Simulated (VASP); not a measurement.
A run of VASP 6.6.1:

INCAR

```
ALGO = Normal
EDIFF = 1E-7
EDIFFG = -0.08
ENCUT = 500
GGA = PE
GGA_COMPAT = False
IBRION = 2
ISIF = 3
ISMEAR = 0
LASPH = True
LCHARG = False
LREAL = False
LWAVE = False
NELM = 120
NELMIN = 4
NSW = 36
PREC = Accurate
SIGMA = 0.2
```

Contents of KPOINTS:

```
k-points
0
Gamma
  7 7 2
```

Contents of POSCAR:

```
As3Se
1.0
    3.1664216900      0.0000000000      0.0000000000
   -1.5832108500      2.7422016300      0.0000000000
    0.0000000000      0.0000000000      9.8253374100
As Se
3 1
Direct
    0.6666666700      0.3333333300      0.5000000000
    0.3333333300      0.6666666700      0.2419234500
    0.3333333300      0.6666666700      0.7580765500
    0.6666666700      0.3333333300      0.0000000000
```

Potentials or basis: VASP PAW PBE potentials, release 64 (As, Se).

Command:

```bash
$ cat potpaw_PBE.64/As/POTCAR potpaw_PBE.64/Se/POTCAR > POTCAR
$ mpirun -np 1 vasp_std > vasp.out
```

Hardware: 1 thread of Intel(R) Xeon(R) Processor (Emerald Rapids) (shared host).

How long does it take, and how much memory?

Wall time 110 s on 1 thread of Intel(R) Xeon(R) Processor (Emerald Rapids), with other jobs on the host, peak memory 0.21 GiB. Counts: scf iterations 70, k points 16, ion steps 8.
